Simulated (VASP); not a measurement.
# Al27P26 (a cell with a defect) in VASP: electric field gradients with PBE

Aim: the electric field gradients of Al27P26 (a cell with a defect) with PBE.

Program: VASP 6.6.1. These are calculated values, not measurements. Logs are shortened: lines on timing, memory, paths and dates and some standing lists are left out, and cuts for length are marked.

## (1) The cell of the first run

The cell holds a defect, 53 atoms: a = 11.563 Å, b = 11.563 Å, c = 11.563 Å, α = 60.00°, β = 60.00°, γ = 60.00°.

## (2) Electric field gradients, PBE, collinear spin (atoms taken out)

Input file INCAR:

```
PREC = Accurate ; ENCUT = 520
EDIFF = 1E-8 ; ISMEAR = -1
SIGMA = 0.01 ; LREAL = Auto
LASPH = True ; NELM = 150
ALGO = Normal ; ISIF = 2
LWAVE = False ; LCHARG = False
ISPIN = 2 ; MAGMOM = 0.5 0.5 0 0.5 0 0 0 0 0 0.5 0 0 0 0 0 0 0 0 0 0 0 0 0 0 0 0 0 0 0 0 0 0 0 0 0 0 0 0 0 0 0 0 0 0 0 0 0 0 0 0 0 0 0
LORBIT = 11 ; GGA = PE
LEFG = True ; NELECT = 209.0
NBANDS = 142 ; LUSENCCL = False
```

Input file KPOINTS:

```
regular mesh
0
Gamma
  2 2 2
```

Input file POSCAR:

```
Al27P26
1.0
    0.0000000000      8.1765000000      8.1765000000
    8.1765000000      0.0000000000      8.1765000000
    8.1765000000      8.1765000000      0.0000000000
Al P
27 26
Direct
    0.0000000000      0.0000000000      0.0000000000
    0.0000000000      0.0000000000      0.3333333333
    0.0000000000      0.0000000000      0.6666666667
    0.0000000000      0.3333333333      0.0000000000
    0.0000000000      0.3333333333      0.3333333333
    0.0000000000      0.3333333333      0.6666666667
    0.0000000000      0.6666666667      0.0000000000
    0.0000000000      0.6666666667      0.3333333333
    0.0000000000      0.6666666667      0.6666666667
    0.3333333333      0.0000000000      0.0000000000
    0.3333333333      0.0000000000      0.3333333333
    0.3333333333      0.0000000000      0.6666666667
    0.3333333333      0.3333333333      0.0000000000
    0.3333333333      0.3333333333      0.3333333333
    0.3333333333      0.3333333333      0.6666666667
    0.3333333333      0.6666666667      0.0000000000
    0.3333333333      0.6666666667      0.3333333333
    0.3333333333      0.6666666667      0.6666666667
    0.6666666667      0.0000000000      0.0000000000
    0.6666666667      0.0000000000      0.3333333333
    0.6666666667      0.0000000000      0.6666666667
    0.6666666667      0.3333333333      0.0000000000
    0.6666666667      0.3333333333      0.3333333333
    0.6666666667      0.3333333333      0.6666666667
    0.6666666667      0.6666666667      0.0000000000
    0.6666666667      0.6666666667      0.3333333333
    0.6666666667      0.6666666667      0.6666666667
    0.0833333333      0.0833333333      0.4166666667
    0.0833333333      0.0833333333      0.7500000000
    0.0833333333      0.4166666667      0.0833333333
    0.0833333333      0.4166666667      0.4166666667
    0.0833333333      0.4166666667      0.7500000000
    0.0833333333      0.7500000000      0.0833333333
    0.0833333333      0.7500000000      0.4166666667
    0.0833333333      0.7500000000      0.7500000000
    0.4166666667      0.0833333333      0.0833333333
    0.4166666667      0.0833333333      0.4166666667
    0.4166666667      0.0833333333      0.7500000000
    0.4166666667      0.4166666667      0.0833333333
    0.4166666667      0.4166666667      0.4166666667
    0.4166666667      0.4166666667      0.7500000000
    0.4166666667      0.7500000000      0.0833333333
    0.4166666667      0.7500000000      0.4166666667
    0.4166666667      0.7500000000      0.7500000000
    0.7500000000      0.0833333333      0.0833333333
    0.7500000000      0.0833333333      0.4166666667
    0.7500000000      0.0833333333      0.7500000000
    0.7500000000      0.4166666667      0.0833333333
    0.7500000000      0.4166666667      0.4166666667
    0.7500000000      0.4166666667      0.7500000000
    0.7500000000      0.7500000000      0.0833333333
    0.7500000000      0.7500000000      0.4166666667
    0.7500000000      0.7500000000      0.7500000000
```

Potentials or basis: VASP PAW PBE potentials, release 64 (Al, P).

Launch:

```bash
> cat potpaw_PBE.64/Al/POTCAR potpaw_PBE.64/P/POTCAR > POTCAR
> mpirun -np 1 vasp_std > vasp.out
```

OUTCAR:

```text
PREC = Accurate
   ENCUT = 520
   EDIFF = 1E-8
   ISMEAR = -1
   LREAL = Auto
   LASPH = True
   NELM = 150
   ISIF = 2
   ISPIN = 2
   LORBIT = 11
   GGA = PE
   NELECT = 209.0

 ion  position               nearest neighbor table
   1  0.000  0.000  0.000-  29 2.36  33 2.36  45 2.36
   2  0.000  0.000  0.333-  28 2.36  34 2.36  46 2.36
   3  0.000  0.000  0.667-  29 2.36  28 2.36  35 2.36  47 2.36
   4  0.000  0.333  0.000-  30 2.36  32 2.36  48 2.36
   5  0.000  0.333  0.333-  28 2.36  30 2.36  49 2.36  31 2.36
   6  0.000  0.333  0.667-  29 2.36  31 2.36  32 2.36  50 2.36
   7  0.000  0.667  0.000-  33 2.36  30 2.36  35 2.36  51 2.36
   8  0.000  0.667  0.333-  31 2.36  33 2.36  34 2.36  52 2.36
   9  0.000  0.667  0.667-  35 2.36  34 2.36  32 2.36  53 2.36
  10  0.333  0.000  0.000-  36 2.36  38 2.36  42 2.36
  11  0.333  0.000  0.333-  28 2.36  36 2.36  43 2.36  37 2.36
  12  0.333  0.000  0.667-  29 2.36  37 2.36  38 2.36  44 2.36
  13  0.333  0.333  0.000-  30 2.36  36 2.36  41 2.36  39 2.36
  14  0.333  0.333  0.333-  31 2.36  37 2.36  39 2.36  40 2.36
  15  0.333  0.333  0.667-  32 2.36  38 2.36  40 2.36  41 2.36
  16  0.333  0.667  0.000-  33 2.36  39 2.36  42 2.36  44 2.36
[... 35 lines left out ...]
  52  0.750  0.750  0.417-   8 2.36  20 2.36  26 2.36  27 2.36
  53  0.750  0.750  0.750-  27 2.36  21 2.36  25 2.36   9 2.36

  LATTYP: Found a face centered cubic cell.
 ALAT       =    16.3530000000

  Lattice vectors:

 A1 = (   0.0000000000,   8.1765000000,   8.1765000000)
 A2 = (   8.1765000000,   0.0000000000,   8.1765000000)
 A3 = (   8.1765000000,   8.1765000000,   0.0000000000)

Analysis of symmetry for initial positions (statically):
=====================================================================
 Subroutine PRICEL returns:
 Original cell was already a primitive cell.

 Routine SETGRP: Setting up the symmetry group for a
 face centered cubic supercell.

 Subroutine GETGRP returns: Found 24 space group operations
 (whereof  6 operations were pure point group operations)
 out of a pool of 48 trial point group operations.

The static configuration has the point symmetry C_3v.
 The point group associated with its full space group is T_d .

Analysis of symmetry for dynamics (positions and initial velocities):
=====================================================================
 Subroutine PRICEL returns:
 Original cell was already a primitive cell.

 Routine SETGRP: Setting up the symmetry group for a
 face centered cubic supercell.

 Subroutine GETGRP returns: Found 24 space group operations
 (whereof  6 operations were pure point group operations)
 out of a pool of 48 trial point group operations.

The dynamic configuration has the point symmetry C_3v.
 The point group associated with its full space group is T_d .

Analysis of structural, dynamic, and magnetic symmetry:
=====================================================================
 Subroutine PRICEL returns:
 Original cell was already a primitive cell.

 Routine SETGRP: Setting up the symmetry group for a
 face centered cubic supercell.

 Subroutine GETGRP returns: Found 24 space group operations
 (whereof  6 operations were pure point group operations)
 out of a pool of 48 trial point group operations.

The overall configuration has the point symmetry C_3v.
 The point group associated with its full space group is T_d .

 Subroutine INISYM returns: Found 24 space group operations
 (whereof  6 operations are pure point group operations),
 and found     1 'primitive' translations

----------------------------------------------------------------------------------------

                                     Primitive cell

  volume of cell :    1093.2823

  direct lattice vectors                    reciprocal lattice vectors
     0.000000000  8.176500000  8.176500000    -0.061150859  0.061150859  0.061150859
     8.176500000  0.000000000  8.176500000     0.061150859 -0.061150859  0.061150859
     8.176500000  8.176500000  0.000000000     0.061150859  0.061150859 -0.061150859

  length of vectors
    11.563317193 11.563317193 11.563317193     0.105916395  0.105916395  0.105916395

  position of ions in fractional coordinates (direct lattice)
[... 214 lines left out ...]
 spin component 1

 k-point     1 :       0.0000    0.0000    0.0000
  band No.  band energies     occupation
      1      -6.9990      1.00000
      2      -5.9928      1.00000
      3      -5.9928      1.00000
      4      -5.9928      1.00000
      5      -5.9516      1.00000
      6      -5.9516      1.00000
[... 346 lines left out ...]
    115       7.8732      0.00000
    116       7.9019      0.00000
 Fermi energy:         4.4061474253

 spin component 2

 k-point     1 :       0.0000    0.0000    0.0000
  band No.  band energies     occupation
      1      -6.9951      1.00000
      2      -5.9872      1.00000
      3      -5.9872      1.00000
      4      -5.9872      1.00000
      5      -5.9473      1.00000
      6      -5.9473      1.00000
[... 346 lines left out ...]
    115       7.8754      0.00000
    116       7.9046      0.00000
 [bands above 116 left out]

------------------------ aborting loop because EDIFF is reached ----------------------------------------

  FORCE on cell =-STRESS in cart. coord.  units (eV):
  Direction    XX          YY          ZZ          XY          YZ          ZX
  --------------------------------------------------------------------------------------
  -------------------------------------------------------------------------------------
  Total       -4.0570458     -4.0570458     -4.0570458     -0.0000000     -0.0000000      0.0000000
  in kB       -5.9454971     -5.9454971     -5.9454971     -0.0000000     -0.0000000      0.0000000
  external PRESSURE =      -5.9454971 kB  Pullay stress =       0.0000000 kB

 VOLUME and BASIS-vectors are now :
 -----------------------------------------------------------------------------
  energy-cutoff  :      520.00
  volume of cell :     1093.28
      direct lattice vectors                 reciprocal lattice vectors
     0.000000000  8.176500000  8.176500000    -0.061150859  0.061150859  0.061150859
     8.176500000  0.000000000  8.176500000     0.061150859 -0.061150859  0.061150859
     8.176500000  8.176500000  0.000000000     0.061150859  0.061150859 -0.061150859

 POSITION                                       TOTAL-FORCE (eV/Angst)
 -----------------------------------------------------------------------------------
      0.00000      0.00000      0.00000        -0.139107     -0.139107     -0.139107
      2.72550      2.72550      0.00000         0.139107      0.139107     -0.139107
      5.45100      5.45100      0.00000         0.000000     -0.000000     -0.355213
      2.72550      0.00000      2.72550         0.139107     -0.139107      0.139107
      5.45100      2.72550      2.72550         0.130030     -0.008584     -0.008584
      8.17650      5.45100      2.72550         0.008584     -0.130030     -0.008584
[... 45 lines left out ...]
      9.53925      9.53925     12.26475         0.000000     -0.000000      0.035459
     12.26475     12.26475     12.26475        -0.009437     -0.009437     -0.009437
 -----------------------------------------------------------------------------------
    total drift:                               -0.000007     -0.000007     -0.000007

  FREE ENERGIE OF THE ION-ELECTRON SYSTEM (eV)
  ---------------------------------------------------
  free  energy   TOTEN  =      -280.4088821313 eV

  energy  without entropy=     -280.4050586207  energy(sigma->0) =     -280.40697038

 Electric field gradients (V/A^2)
---------------------------------------------------------------------
 ion       V_xx      V_yy      V_zz      V_xy      V_xz      V_yz
---------------------------------------------------------------------
   1       0.000     0.000    -0.000    23.722    23.722    23.722
   2       0.000     0.000    -0.000    23.722   -23.722   -23.722
   3       0.033     0.033    -0.066     3.324     0.000     0.000
   4       0.000    -0.000     0.000   -23.722    23.722   -23.722
   5       0.009    -0.005    -0.005     0.026     0.026    -1.017
   6      -0.005     0.009    -0.005     0.026     1.017    -0.026
[... 45 lines left out ...]
  52      -0.297    -0.297     0.594    -0.679    -0.000    -0.000
  53       0.000    -0.000     0.000    -0.567    -0.567    -0.567
---------------------------------------------------------------------

 Electric field gradients after diagonalization (V/A^2)
 (convention: |V_zz| > |V_xx| > |V_yy|)
----------------------------------------------------------------------
 ion       V_xx      V_yy      V_zz     asymmetry (V_yy - V_xx)/ V_zz
----------------------------------------------------------------------
   1     -23.722   -23.722    47.445       0.000
   2     -23.722   -23.722    47.445       0.000
   3      -3.291    -0.066     3.357       0.961
   4     -23.722   -23.722    47.445       0.000
   5       1.013     0.011    -1.023       0.979
   6       1.013     0.011    -1.023       0.979
[... 45 lines left out ...]
  52       0.594     0.382    -0.976       0.217
  53       0.567     0.567    -1.134       0.000
----------------------------------------------------------------------

           NMR quadrupolar parameters

 Cq : quadrupolar parameter    Cq=e*Q*V_zz/h
 eta: asymmetry parameters     (V_yy - V_xx)/ V_zz
 Q  : nuclear electric quadrupole moment in mb (millibarn)
----------------------------------------------------------------------
 ion       Cq(MHz)       eta       Q (mb)
----------------------------------------------------------------------
   1       0.115       0.000       1.000
   2       0.115       0.000       1.000
   3       0.008       0.961       1.000
   4       0.115       0.000       1.000
   5      -0.002       0.979       1.000
   6      -0.002       0.979       1.000
[... 45 lines left out ...]
  52      -0.002       0.217       1.000
  53      -0.003       0.000       1.000
----------------------------------------------------------------------

 total charge

# of ion       s       p       d       tot
------------------------------------------
    1        0.410   0.334   0.000   0.745
    2        0.410   0.334   0.000   0.745
    3        0.394   0.380   0.000   0.774
    4        0.410   0.334   0.000   0.745
    5        0.394   0.384   0.000   0.777
    6        0.394   0.384   0.000   0.777
[... 45 lines left out ...]
   52        1.010   1.588   0.000   2.598
   53        1.009   1.589   0.000   2.598
--------------------------------------------------
tot         36.965  51.362   0.000  88.326

 magnetization (x)

# of ion       s       p       d       tot
------------------------------------------
    1        0.000   0.006   0.000   0.007
    2        0.000   0.006   0.000   0.007
    3       -0.000   0.001   0.000   0.001
    4        0.000   0.006   0.000   0.007
    5        0.000   0.000   0.000   0.000
    6        0.000   0.000   0.000   0.000
[... 45 lines left out ...]
   52        0.000   0.000   0.000   0.000
   53        0.000   0.000   0.000   0.000
--------------------------------------------------
tot          0.003   0.081   0.000   0.084
```

It took 2 min on 1 × NVIDIA H100 80GB with 1 thread of Intel Xeon 8481C, shared host; peak memory 2.2 GiB.

Results:

- Free energy: -280.4089 eV
- Largest force: 0.378 eV/Å
- Net moment: 0.32 μB per cell
- Largest electric field gradient by atom: Al +47.4, +3.4, -1.0, -0.0, +0.0 (each value once); P +22.3, -0.9, -1.1, -1.0 (each value once) V/Å²
- Valence electrons inside the program's atomic spheres: Al 0.74, 0.77, 0.78 (each value once); P 2.59, 2.60 (each value once)

Forces in eV/Å, atoms in the order of the input:
```
Al  -0.139 -0.139 -0.139
Al   0.139  0.139 -0.139
Al   0.000  0.000 -0.355
Al   0.139 -0.139  0.139
Al   0.130 -0.009 -0.009
Al   0.009 -0.130 -0.009
Al   0.000 -0.355  0.000
Al   0.009 -0.009 -0.130
Al   0.355  0.000  0.000
Al  -0.139  0.139  0.139
Al  -0.009  0.130 -0.009
Al  -0.130  0.009 -0.009
Al  -0.009 -0.009  0.130
Al   0.000  0.000  0.000
Al   0.009  0.009  0.130
Al  -0.130 -0.009  0.009
Al   0.009  0.130  0.009
Al  -0.004  0.004  0.004
Al  -0.355  0.000  0.000
Al  -0.009  0.009 -0.130
Al   0.000  0.355  0.000
Al  -0.009 -0.130  0.009
Al   0.130  0.009  0.009
Al   0.004 -0.004  0.004
Al   0.000  0.000  0.355
Al   0.004  0.004 -0.004
Al  -0.004 -0.004 -0.004
P   -0.234 -0.234  0.182
P    0.234  0.234  0.182
P   -0.234  0.182 -0.234
P   -0.008  0.008  0.008
P   -0.182  0.234 -0.234
P    0.234  0.182  0.234
P   -0.182 -0.234  0.234
P   -0.009  0.009  0.009
P    0.182 -0.234 -0.234
P    0.008 -0.008  0.008
P    0.234 -0.182 -0.234
P    0.008  0.008 -0.008
P   -0.008 -0.008 -0.008
P    0.000  0.000 -0.035
P    0.234 -0.234 -0.182
P    0.000 -0.035  0.000
P    0.035  0.000  0.000
P    0.182  0.234  0.234
P   -0.234 -0.182  0.234
P    0.009 -0.009  0.009
P   -0.234  0.234 -0.182
P   -0.035  0.000  0.000
P    0.000  0.035  0.000
P    0.009  0.009 -0.009
P    0.000  0.000  0.035
P   -0.009 -0.009 -0.009
```

Electric field gradients, principal values (V/Å²):
| atom | least | middle | greatest (by size) |
| --- | --- | --- | --- |
| 1 Al | -23.722 | -23.722 | 47.445 |
| 2 Al | -23.722 | -23.722 | 47.445 |
| 3 Al | -0.066 | -3.291 | 3.357 |
| 4 Al | -23.722 | -23.722 | 47.445 |
| 5 Al | 0.011 | 1.013 | -1.023 |
| 6 Al | 0.011 | 1.013 | -1.023 |
| 7 Al | -0.066 | -3.291 | 3.357 |
| 8 Al | 0.011 | 1.013 | -1.023 |
| 9 Al | -0.066 | -3.291 | 3.357 |
| 10 Al | -23.722 | -23.722 | 47.445 |
| 11 Al | 0.011 | 1.013 | -1.023 |
| 12 Al | 0.011 | 1.013 | -1.023 |
| 13 Al | 0.011 | 1.013 | -1.023 |
| 14 Al | 0.000 | 0.000 | 0.000 |
| 15 Al | 0.011 | 1.013 | -1.023 |
| 16 Al | 0.011 | 1.013 | -1.023 |
| 17 Al | 0.011 | 1.013 | -1.023 |
| 18 Al | -0.013 | -0.013 | 0.027 |
| 19 Al | -0.066 | -3.291 | 3.357 |
| 20 Al | 0.011 | 1.013 | -1.023 |
| 21 Al | -0.066 | -3.291 | 3.357 |
| 22 Al | 0.011 | 1.013 | -1.023 |
| 23 Al | 0.011 | 1.013 | -1.023 |
| 24 Al | -0.013 | -0.013 | 0.027 |
| 25 Al | -0.066 | -3.291 | 3.357 |
| 26 Al | -0.013 | -0.013 | 0.027 |
| 27 Al | -0.013 | -0.013 | 0.027 |
| 28 P | -10.443 | -11.839 | 22.282 |
| 29 P | -10.443 | -11.839 | 22.282 |
| 30 P | -10.443 | -11.839 | 22.282 |
| 31 P | 0.463 | 0.464 | -0.927 |
| 32 P | -10.443 | -11.839 | 22.282 |
| 33 P | -10.443 | -11.839 | 22.282 |
| 34 P | -10.443 | -11.839 | 22.282 |
| 35 P | 0.566 | 0.567 | -1.133 |
| 36 P | -10.443 | -11.839 | 22.282 |
| 37 P | 0.463 | 0.464 | -0.927 |
| 38 P | -10.443 | -11.839 | 22.282 |
| 39 P | 0.463 | 0.464 | -0.927 |
| 40 P | 0.464 | 0.464 | -0.927 |
| 41 P | 0.382 | 0.594 | -0.976 |
| 42 P | -10.443 | -11.839 | 22.282 |
| 43 P | 0.382 | 0.594 | -0.976 |
| 44 P | 0.382 | 0.594 | -0.976 |
| 45 P | -10.443 | -11.839 | 22.282 |
| 46 P | -10.443 | -11.839 | 22.282 |
| 47 P | 0.566 | 0.567 | -1.133 |
| 48 P | -10.443 | -11.839 | 22.282 |
| 49 P | 0.382 | 0.594 | -0.976 |
| 50 P | 0.382 | 0.594 | -0.976 |
| 51 P | 0.566 | 0.567 | -1.133 |
| 52 P | 0.382 | 0.594 | -0.976 |
| 53 P | 0.567 | 0.567 | -1.134 |

Caveat: the cell carries a net charge on a neutralising background, which shifts energy and pressure; the cell differs from its parent crystal (atoms taken out); the cell is charged against a uniform background, so pressure and absolute levels hang on convention; without QUAD_EFG the Cq values of the log hold for a quadrupole moment of 1 mb, not for the nuclei.
